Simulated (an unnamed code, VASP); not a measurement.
## Two plane-wave programs on Se

```
Se
1.0
     4.35517    0.00000    0.00000
    -2.17759    3.77169    0.00000
     0.00000    0.00000    4.94945
Se
3
Direct
  0.21700 0.00000 0.16667
  0.00000 0.21700 0.83333
  0.78300 0.78300 0.50000
```

Alike in both runs: task single point; functional r2SCAN; k mesh 9 × 9 × 6; occupations gaussian, width 0.05 eV; no spin polarisation.

|  | VASP | unnamed code |
| --- | --- | --- |
| version | VASP 6.6.1 | unnamed code |
| potentials or method | VASP PAW PBE potentials, release 64 (Se) | scalar-relativistic, plane waves, PAW |
| plane-wave cutoff (eV) | 520 | 500 |
| valence electrons in the cell | 18 | 48 |

|  | VASP | unnamed code | unnamed code less VASP |
| --- | --- | --- | --- |
| gap on the k mesh at the Fermi level (eV) | 1.21 | 1.22 | +0.012 |
| pressure (GPa) | 4.0 | 4.0 | +0.01 |
| traceless stress, the component that is largest in VASP (GPa) | 1.12 | 1.14 | +0.013 |
| rms of the force components (eV/Å) | 0.470 | 0.466 | -0.0039 |

VASP's potentials were made for PBE, not for r2SCAN. Atom by atom the forces differ by 0.004 eV/Å (rms over components). VASP's potentials hold 18 valence electrons a cell and the unnamed code's 48, so a difference there can come from the potentials and not from the codes.

How long it took:

|  | VASP | unnamed code |
| --- | --- | --- |
| wall time | not given | 110 s |
| run on | 1 core | 1 thread |
| processor | Intel Xeon 6975P-C (Granite Rapids) | Arm Neoverse N1 |
| launch command | `mpirun -np 1 vasp_std > vasp.out` | `dft run input.yaml --threads 1 --pin off --max-ram 2560MiB --backend cpu --events-out ev --progress --plain --runs-dir out` |

Each time is that of a single run on a shared host, so it is rough. A run may also have computed things that aren't shown. The unnamed code was a development build.
